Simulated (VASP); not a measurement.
Tl, 1 atom in the cell. The structure is cubic, space group Pm-3m (No. 221). Conventional cell: a = 3.059 Å, b = 3.059 Å, c = 3.059 Å, α = 90.00°, β = 90.00°, γ = 90.00°. Within 4.0 Å of Tl (site symmetry m-3m) lie 6 Tl at 3.06 Å. This isn't the form of Tl at room conditions, which is hcp.

- Program: VASP 6.6.1
- Task: single point
- Functional: LDA
- Potentials or basis: VASP PAW LDA potentials, release 64 (Tl_d)
- Cutoff: 520 eV
- k mesh: 13 × 13 × 13
- Occupations: fermi-dirac, width 0.05 eV
- Spin: no spin polarisation
- Dipole correction: no
- Further INCAR settings: ALGO = Normal; EDIFF = 1e-07; NBANDS = 12

Potentials or basis: VASP PAW LDA potentials, release 64 (Tl_d).

Run with:

```console
$ cat potpaw_LDA.64/Tl_d/POTCAR > POTCAR
$ mpirun -np 1 vasp_std > vasp.out
```

Hardware: 1 thread of Intel Xeon 8481C (shared host).

Question: How long does it take, and how much memory?

Answer: Wall time 7.8 s on 1 thread of Intel Xeon 8481C, with other jobs on the host, peak memory 0.15 GiB. Counts: scf iterations 11, k points 84.
